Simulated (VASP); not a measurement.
Wanted: the native input for a VASP 6.6.1 run.

```yaml
Task: single point
Functional: revPBE
Dispersion: D3(BJ)
Potentials_or_basis: VASP PAW PBE potentials, release 64 (Ge_d)
Cutoff: 410 eV
k_mesh: 12 × 12 × 1
Occupations: gaussian, width 0.03 eV
Spin: no spin polarisation
Dipole_correction: yes
Further_INCAR_settings: ALGO = Normal; EDIFF = 1e-06; NBANDS = 21; NELMDL = -8
```

The structure of Ge lies in POSCAR:

```
Ge
1.0
    4.0255251591      0.0000000000      0.0000000000
   -2.0127625795      3.4862070513      0.0000000000
    0.0000000000      0.0000000000     25.1599999975
Ge
2
Direct
    0.3333333333      0.6666666667      0.2778106074
    0.6666666667      0.3333333333      0.3056552114
```

One way to write it, as run:

INCAR

```
PREC = Accurate ; ENCUT = 410
EDIFF = 1E-6 ; ISMEAR = 0
SIGMA = 0.03 ; LREAL = F
LASPH = T ; NELM = 120
ALGO = Normal ; ISIF = 2
LWAVE = F ; LCHARG = T
LDIPOL = T ; IDIPOL = 3
DIPOL = 0.5 0.5 0.292 ; GGA = RE
IVDW = 12 ; LELF = T
LVHAR = T ; LVACPOTAV = T
NBANDS = 21 ; GGA_COMPAT = F
NELMDL = -8
```

KPOINTS

```
Automatic mesh
0
Gamma
  12 12 1
```

Potentials or basis: VASP PAW PBE potentials, release 64 (Ge_d).

Command:

```console
$ cat potpaw_PBE.64/Ge_d/POTCAR > POTCAR
$ mpirun -np 1 vasp_std > vasp.out
```

Results of the run:

```
Band gap on the k mesh     : zero (filled and empty bands touch)
Dispersion energy per atom : -0.306 eV
```

Run time: 3 min on 1 thread of Intel(R) Xeon(R) Processor (Emerald Rapids), on a shared host, peak memory 0.38 GiB.
